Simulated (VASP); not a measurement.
# Al8H in VASP: a series of runs, part 2 of 2

VASP 6.6.1.

### 3 Single point, PBE

INCAR reads:

```
SYSTEM = Al8H
  PREC = Accurate
  ENCUT = 520
  EDIFF = 1E-6
  ISMEAR = 0
  SIGMA = 0.1
  LREAL = Auto
  LASPH = .True.
  NELM = 60
  ALGO = Normal
  ISIF = 2
  LWAVE = .False.
  LCHARG = .False.
  LDIPOL = .True.
  IDIPOL = 3
  DIPOL = 0.5 0.5 0.289
  GGA = PE
  NBANDS = 40
```

KPOINTS reads:

```
Automatic mesh
0
Gamma
  5 4 1
  0 0 0
```

POSCAR reads:

```
Al8H
1.0
    5.7135165837      0.0000000000      0.0000000000
    0.0000000000      8.0801326415      0.0000000000
    0.0000000000      0.0000000000     22.2432786975
Al H
16 2
Direct
    0.2500000000      0.2500000000      0.1798296040
    0.2500000000      0.7500000000      0.1798296040
    0.7500000000      0.2500000000      0.1798296040
    0.7500000000      0.7500000000      0.1798296040
    0.0000000000      0.0000000000      0.2440458181
    0.0000000000      0.5000000000      0.2440458181
    0.5000000000      0.0000000000      0.2440458181
    0.5000000000      0.5000000000      0.2440458181
    0.2500000000      0.2500000000      0.3102598702
    0.2500000000      0.7500000000      0.3102598702
    0.7500000000      0.2500000000      0.3102598702
    0.7500000000      0.7500000000      0.3102598702
    0.0000000000      0.0000000000      0.3705963860
    0.0000000000      0.5000000000      0.3705963860
    0.5000000000      0.0000000000      0.3705963860
    0.5000000000      0.5000000000      0.3705963860
    0.7500000000     -0.1383021851      0.3908272164
    0.7500000000      0.1383021851      0.3908272164
```

Potentials or basis: VASP PAW PBE potentials, release 64 (Al, H).

Launch:

```bash
$ cat potpaw_PBE.64/Al/POTCAR potpaw_PBE.64/H/POTCAR > POTCAR
$ mpirun -np 1 vasp_std > vasp.out
```

OUTCAR:

```text
SYSTEM = Al8H
   PREC = Accurate
   ENCUT = 520
   EDIFF = 1E-6
   ISMEAR = 0
   LREAL = Auto
   LASPH = .True.
   NELM = 60
   ISIF = 2
   GGA = PE

 ion  position               nearest neighbor table
   1  0.250  0.250  0.180-   3 2.86   3 2.86   6 2.86   7 2.86   8 2.86   5 2.86   9 2.90
   2  0.250  0.750  0.180-   4 2.86   4 2.86   6 2.86   7 2.86   8 2.86   5 2.86  10 2.90
   3  0.750  0.250  0.180-   1 2.86   1 2.86   6 2.86   7 2.86   8 2.86   5 2.86  11 2.90
   4  0.750  0.750  0.180-   2 2.86   2 2.86   6 2.86   7 2.86   8 2.86   5 2.86  12 2.90
   5  0.000  0.000  0.244-  13 2.81   7 2.86   7 2.86   4 2.86   1 2.86   2 2.86   3 2.86  11 2.88
                            12 2.88   9 2.88  10 2.88
   6  0.000  0.500  0.244-  14 2.81   8 2.86   8 2.86   4 2.86   1 2.86   2 2.86   3 2.86  11 2.88
                            12 2.88   9 2.88  10 2.88
   7  0.500  0.000  0.244-  15 2.81   5 2.86   5 2.86   4 2.86   1 2.86   2 2.86   3 2.86  11 2.88
                            12 2.88   9 2.88  10 2.88
   8  0.500  0.500  0.244-  16 2.81   6 2.86   6 2.86   4 2.86   1 2.86   2 2.86   3 2.86  11 2.88
                            12 2.88   9 2.88  10 2.88
   9  0.250  0.250  0.310-  13 2.81  14 2.81  15 2.81  16 2.81  11 2.86  11 2.86   7 2.88   8 2.88
                             5 2.88   6 2.88   1 2.90
[... 590 lines left out ...]
------------------------ aborting loop because EDIFF is reached ----------------------------------------

 vacuum level on the upper side and lower side of the slab       (xc-potential included)        -0.114         0.018

  FORCE on cell =-STRESS in cart. coord.  units (eV):
  Direction    XX          YY          ZZ          XY          YZ          ZX
  --------------------------------------------------------------------------------------
  -------------------------------------------------------------------------------------
  Total      -10.5729845     -1.6266258     -1.7434565      0.0000000      0.0000000      0.0000000
  in kB      -16.4963321     -2.5379173     -2.7202005      0.0000000      0.0000000      0.0000000
  external PRESSURE =      -7.2514833 kB  Pullay stress =       0.0000000 kB

 VOLUME and BASIS-vectors are now :
 -----------------------------------------------------------------------------
  energy-cutoff  :      520.00
  volume of cell :     1026.88
      direct lattice vectors                 reciprocal lattice vectors
     5.713516584  0.000000000  0.000000000     0.175023558  0.000000000  0.000000000
     0.000000000  8.080132642  0.000000000     0.000000000  0.123760345  0.000000000
     0.000000000  0.000000000 22.243278697     0.000000000  0.000000000  0.044957401

 POSITION                                       TOTAL-FORCE (eV/Angst)
 -----------------------------------------------------------------------------------
      1.42838      2.02003      4.00000        -0.000000     -0.042533      0.282249
      1.42838      6.06010      4.00000        -0.000000      0.042533      0.282249
      4.28514      2.02003      4.00000        -0.000000     -0.015030      0.221174
      4.28514      6.06010      4.00000        -0.000000      0.015030      0.221174
      0.00000      0.00000      5.42838         0.086520      0.000000     -0.091755
      0.00000      4.04007      5.42838        -0.019042      0.000000     -0.306912
[... 10 lines left out ...]
      4.28514      6.96263      8.69328         0.000000      0.050823     -0.012536
      4.28514      1.11750      8.69328         0.000000     -0.050823     -0.012536
 -----------------------------------------------------------------------------------
    total drift:                               -0.000000     -0.000000     -0.013543

  FREE ENERGIE OF THE ION-ELECTRON SYSTEM (eV)
  ---------------------------------------------------
  free  energy   TOTEN  =       -60.7745892052 eV

  energy  without entropy=      -60.7396299441  energy(sigma->0) =      -60.75710957

 vacuum level on the upper side and lower side of the slab         3.075         3.200
```

OSZICAR:

```text
N       E                     dE             d eps       ncg     rms          rms(c)
DAV:   1     0.192097816436E+03    0.19210E+03   -0.14175E+04   720   0.854E+02
DAV:   2    -0.481813816529E+02   -0.24028E+03   -0.23032E+03  1016   0.151E+02
DAV:   3    -0.636142485482E+02   -0.15433E+02   -0.14945E+02   928   0.386E+01
DAV:   4    -0.642060038651E+02   -0.59176E+00   -0.58983E+00  1112   0.863E+00
[... 18 lines left out ...]
DAV:  23    -0.607745755280E+02   -0.65382E-05   -0.77460E-07   632   0.360E-03    0.107E-03
DAV:  24    -0.607745842220E+02   -0.86940E-05   -0.44542E-07   712   0.169E-03    0.628E-04
DAV:  25    -0.607745869097E+02   -0.26877E-05   -0.89727E-08   592   0.998E-04    0.377E-04
DAV:  26    -0.607745887727E+02   -0.18630E-05   -0.89062E-08   616   0.102E-03    0.179E-04
DAV:  27    -0.607745892052E+02   -0.43256E-06   -0.42822E-08   576   0.719E-04
   1 F= -.60774589E+02 E0= -.60757110E+02  d E =-.349593E-01
```

It took 6.2 min on 1 thread of AMD EPYC 9R45 (Zen 5), shared host; peak memory 0.87 GiB.

What came out:

```
Free energy            : -60.7746 eV
Largest force          : 0.610 eV/Å
Band gap on the k mesh : zero (bands 25 and 26 overlap by 0.43 eV)
```

Forces in eV/Å, atoms in the order of the input:
```
Al   0.000 -0.043  0.282
Al   0.000  0.043  0.282
Al   0.000 -0.015  0.221
Al   0.000  0.015  0.221
Al   0.087  0.000 -0.092
Al  -0.019  0.000 -0.307
Al  -0.087  0.000 -0.092
Al   0.019  0.000 -0.307
Al   0.000  0.019 -0.049
Al   0.000 -0.019 -0.049
Al   0.000  0.175 -0.077
Al   0.000 -0.175 -0.077
Al   0.606  0.000  0.065
Al  -0.068  0.000 -0.031
Al  -0.606  0.000  0.065
Al   0.068  0.000 -0.031
H    0.000  0.051 -0.013
H    0.000 -0.051 -0.013
```

Levels at points of the mesh, in eV from the Fermi level:
```tsv
k point	band 21	band 22	band 23	band 24	band 25	band 26	band 27	band 28	band 29	band 30
(0.00, 0.00, 0.00)	-1.60	-1.58	-0.86	-0.68	-0.41	-0.29	-0.26	0.60	1.06	1.20
(0.00, 0.50, 0.00)	-1.17	-1.04	-0.98	-0.91	-0.41	-0.27	-0.04	0.21	0.23	1.07
```

### 4 Single point, PBE

INCAR reads:

```
SYSTEM = Al8H
  PREC = Accurate
  ENCUT = 520
  EDIFF = 1E-7
  ISMEAR = 0
  SIGMA = 0.1
  LREAL = Auto
  LASPH = .TRUE.
  NELM = 100
  ALGO = Normal
  ISIF = 2
  LWAVE = .FALSE.
  LCHARG = .TRUE.
  LDIPOL = .TRUE.
  IDIPOL = 3
  DIPOL = 0.5 0.5 0.292
  GGA = PE
  LELF = .TRUE.
  LVHAR = .TRUE.
  LVACPOTAV = .TRUE.
  NBANDS = 40
```

KPOINTS reads:

```
regular mesh
0
G
  5 4 1
  0 0 0
```

POSCAR: that of step 3 with these lines changed.

```diff
@@ -24,3 +24,3 @@
     0.5000000000      0.5000000000      0.3705963860
-    0.7500000000     -0.1383021851      0.3908272164
-    0.7500000000      0.1383021851      0.3908272164
+    0.7500000000     -0.1383021851      0.4195999531
+    0.7500000000      0.1383021851      0.4195999531
```

Launch:

```bash
$ cat potpaw_PBE.64/Al/POTCAR potpaw_PBE.64/H/POTCAR > POTCAR
$ mpirun -np 1 vasp_std > vasp.out
```

It took 6.5 min on 1 thread of AMD EPYC 9R45 (Zen 5), shared host; peak memory 0.86 GiB.

Results (log left out):

| Property | Result |
| --- | --- |
| Free energy | -59.9981 eV |
| Largest force | 1.147 eV/Å |
| Band gap on the k mesh | zero (bands 25 and 26 overlap by 0.45 eV) |

Forces on the atoms (eV/Å):
```
Al   0.000 -0.031  0.302
Al   0.000  0.031  0.302
Al   0.000  0.005  0.191
Al   0.000 -0.005  0.191
Al   0.137  0.000 -0.188
Al  -0.011  0.000 -0.302
Al  -0.137  0.000 -0.188
Al   0.011  0.000 -0.302
Al   0.000  0.015  0.002
Al   0.000 -0.015  0.002
Al   0.000  0.121  0.038
Al   0.000 -0.121  0.038
Al  -0.445  0.000  1.057
Al  -0.090  0.000  0.000
Al   0.445  0.000  1.057
Al   0.090  0.000  0.000
H    0.000  0.251 -1.100
H    0.000 -0.251 -1.100
```

Levels at points of the mesh, in eV from the Fermi level:
```csv
k point,band 22,band 23,band 24,band 25,band 26,band 27,band 28,band 29
"(0.00, 0.00, 0.00)",-1.37,-0.77,-0.63,-0.36,-0.32,-0.17,0.42,0.70
"(0.00, 0.50, 0.00)",-0.95,-0.93,-0.86,-0.55,-0.16,0.14,0.26,0.29
```

### 5 Single point, PBE

INCAR reads:

```
ALGO = Normal
DIPOL = 0.5 0.5 0.300
EDIFF = 1E-6
ENCUT = 400
GGA = PE
GGA_COMPAT = False
IDIPOL = 3
ISIF = 2
ISMEAR = 0
LASPH = True
LCHARG = True
LDIPOL = True
LELF = True
LREAL = False
LVACPOTAV = True
LVHAR = True
LWAVE = False
NBANDS = 40
NELM = 120
NELMDL = -8
PREC = Accurate
SIGMA = 0.1
```

KPOINTS reads:

```
k-points
0
Gamma
  6 5 1
```

POSCAR: that of step 4 with these lines changed.

```diff
@@ -24,3 +24,3 @@
     0.5000000000      0.5000000000      0.3705963860
-    0.7500000000     -0.1383021851      0.4195999531
-    0.7500000000      0.1383021851      0.4195999531
+    0.7500000000     -0.0464101292      0.4874856286
+    0.7500000000      0.0464101292      0.4874856286
```

Launch:

```bash
$ cat potpaw_PBE.64/Al/POTCAR potpaw_PBE.64/H/POTCAR > POTCAR
$ mpirun -np 1 vasp_std > vasp.out
```

Run time: 23 min. Hardware: 1 thread of Intel Xeon 8259CL, shared host; peak memory 0.78 GiB.

The run converged. Its results:

```yaml
Free_energy: -61.0660 eV
Largest_force: 0.297 eV/Å
Band_gap_on_the_k_mesh: zero (bands 25 and 26 overlap by 0.47 eV)
```

Forces on the atoms (eV/Å):
```
Al   0.000  0.015  0.273
Al   0.000 -0.015  0.273
Al   0.000 -0.006  0.290
Al   0.000  0.006  0.290
Al   0.022  0.000 -0.212
Al   0.005  0.000 -0.206
Al  -0.022  0.000 -0.212
Al  -0.005  0.000 -0.206
Al   0.000 -0.020 -0.036
Al   0.000  0.020 -0.036
Al   0.000 -0.026  0.030
Al   0.000  0.026  0.030
Al   0.085  0.000 -0.284
Al   0.004  0.000 -0.077
Al  -0.085  0.000 -0.284
Al  -0.004  0.000 -0.077
H    0.000 -0.024  0.223
H    0.000  0.024  0.223
```

Levels at points of the mesh, in eV from the Fermi level:
| k point | band 22 | band 23 | band 24 | band 25 | band 26 | band 27 | band 28 | band 29 |
| --- | --- | --- | --- | --- | --- | --- | --- | --- |
| (0.00, 0.00, 0.00) | -1.31 | -0.75 | -0.68 | -0.45 | -0.10 | -0.08 | 0.29 | 1.23 |
| (0.50, 0.00, 0.00) | -0.74 | -0.70 | 0.07 | 0.17 | 0.74 | 0.75 | 1.32 | 1.33 |

### 6 Summary

| cell | k mesh | cutoff (eV) | gap on the mesh (eV) | largest force (eV/Å) |
| --- | --- | --- | --- | --- |
| as given, atomic positions A | 5 × 4 × 1 | 520 | none | 1.47 |
| as given, atomic positions B | 5 × 4 × 1 | 520 | none | 0.61 |
| as given, atomic positions C | 5 × 4 × 1 | 520 | none | 1.15 |
| as given, atomic positions D | 6 × 5 × 1 | 400 | none | 0.30 |

Alike in all rows: task single point; level PBE; potentials or basis VASP PAW PBE potentials, release 64 (Al, H); no spin polarisation; smearing gaussian 0.1 eV.

Total energies depend on the potentials used, so only differences within one code and one set of settings carry meaning.
